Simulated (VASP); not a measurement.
A run of VASP 6.6.1 is set up as follows.

The input INCAR:

```
  PREC = Accurate
  ENCUT = 520
  EDIFF = 1E-6
  ISMEAR = 0
  SIGMA = 0.1
  LREAL = F
  LASPH = T
  NELM = 120
  ALGO = Normal
  ISIF = 2
  LWAVE = F
  LCHARG = T
  GGA = PE
  LELF = T
  LVHAR = T
  NBANDS = 31
  GGA_COMPAT = F
```

File KPOINTS:

```
Automatic mesh
0
Gamma
  5 5 3
```

POSCAR

```
LuH2WN
1.0
    3.2980030000      0.0182980000     -0.0387910000
    1.6648490000      2.9129290000      0.0059150000
   -0.0699870000      0.0527310000      5.9720460000
Lu N W H
1 1 1 2
Direct
    0.7067894088      0.8788360282      0.3283877507
    0.0906046776      0.1235082131      0.0932176502
    0.0637973207      0.8018650986      0.7019312527
    0.4575132678      0.1297083406      0.8329679933
    0.7359567815      0.4629010470      0.6056698893
```

Potentials or basis: VASP PAW PBE potentials, release 64 (Lu, N, W_sv, H).

Run with:

```bash
$ cat potpaw_PBE.64/Lu/POTCAR potpaw_PBE.64/N/POTCAR potpaw_PBE.64/W_sv/POTCAR potpaw_PBE.64/H/POTCAR > POTCAR
$ mpirun -np 1 vasp_std > vasp.out
```

(1) Estimate the pressure.

(2) Estimate the band gap on the k mesh.

(3) Estimate the largest force.

Results:

(1) -6.9 GPa.

(2) zero (bands 23 and 24 overlap by 0.70 eV).

(3) 6.447 eV/Å.

Caveat: the k points lie up to 0.44 Å⁻¹ apart, too coarse for converged energies and pressures of a metal; spin-orbit coupling is left out, which moves the levels of the heavy elements; forces of over 1 eV/Å act on the atoms, so gaps and moduli don't describe the material at rest.

Run time: the PBE single point behind this (5 atoms in its input) took 2 min on one MPI rank of Intel Xeon (Emerald Rapids). The host was shared, so the time is rough.
